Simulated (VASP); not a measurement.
Here is a VASP 6.6.1 calculation.

INCAR

```
SYSTEM = I
PREC = Accurate
ENCUT = 500
EDIFF = 1E-7
ISMEAR = -1
SIGMA = 0.1
LREAL = .FALSE.
LASPH = .TRUE.
NELM = 120
ALGO = Normal
ISIF = 3
LWAVE = .FALSE.
LCHARG = .FALSE.
GGA = CA
IBRION = 2
NSW = 60
EDIFFG = -0.005
PSTRESS = -7.9
GGA_COMPAT = .FALSE.
NELMIN = 4
```

The input KPOINTS:

```
regular mesh
0
G
  12 12 12
  0 0 0
```

POSCAR

```
I
1.0
    3.2526105105      0.0000000000      0.0000000000
    0.0000000000      3.2526105105      0.0000000000
    0.0000000000      0.0000000000      3.2526105105
I
1
Direct
    0.0000000000      0.0000000000      0.0000000000
```

Potentials or basis: VASP PAW LDA potentials, release 64 (I).

The run is started by

```sh
$ cat potpaw_LDA.64/I/POTCAR > POTCAR
$ mpirun -np 1 vasp_std > vasp.out
```

(1) Estimate the band gap on the k mesh.

(2) Estimate the space group after relaxing (to 0.1 Å).

(3) Estimate the relaxed cell.

(4) Predict the relaxed volume.

Answers

(1) zero (an odd number of electrons rules out a gap without spin polarisation).

(2) Pm-3m (No. 221).

(3) a = 3.376 Å, b = 3.376 Å, c = 3.376 Å, α = 90.00°, β = 90.00°, γ = 90.00°.

(4) 38.46 Å³/atom.

Caveat: the cell is relaxed towards a set pressure, so the run minimises the enthalpy, not the energy; spin-orbit coupling is left out, which moves the levels of the heavy elements; an odd number of electrons without spin polarisation forces a metal; a magnetic or distorted state may lie lower.

The LDA cell relaxation behind this took 25 s (wall time) on one MPI rank of Intel Xeon 8481C. The host was shared, so the time is rough.
